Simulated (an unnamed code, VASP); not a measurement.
Si: VASP beside the unnamed code

```xyz
1
Lattice="2.6421 0.0000 0.0000 -1.3211 2.2881 0.0000 0.0000 0.0000 2.4969" Properties=species:S:1:pos:R:3 pbc="T T T"
Si    0.0000    0.0000    0.0000
```

Alike in both runs: task single point; functional PBE; k mesh 24 × 24 × 24; occupations gaussian, width 0.15 eV; no spin polarisation.

|  | VASP | unnamed code |
| --- | --- | --- |
| version | VASP 6.6.1 | unnamed code |
| potentials or method | VASP PAW PBE potentials, release 64 (Si) | scalar-relativistic, plane waves, PAW |
| plane-wave cutoff (eV) | 520 | 420 |
| valence electrons in the cell | 4 | 4 |

```csv
,VASP,unnamed code,unnamed code less VASP
gap on the k mesh at the Fermi level (eV),none,none,-
pressure (GPa),0.0,0.0,+0.05
"traceless stress, the component that is largest in VASP (GPa)",-1.38,-1.38,-0.001
```

A gap of «none» marks a metal or a gap that the smearing closes. The functional is the same, so the differences come from potentials, cutoffs and numerics.

Run times:

|  | VASP | unnamed code |
| --- | --- | --- |
| wall time | not given | 2.4 s |
| run on | 1 core | 1 thread |
| processor | AMD EPYC 7R43 (Zen 3) | Intel Xeon 6975P-C (Granite Rapids) |
| launch command | `mpirun -np 1 vasp_std > vasp.out` | `dft run input.yaml --threads 1 --pin off --max-ram 2560MiB --backend cpu --events-out ev --progress --plain --runs-dir out` |

Each run was timed once on a host shared with other jobs, which can slow it. A run may also have computed things that aren't shown. The unnamed code was a development build. These times show the scale of the cost.
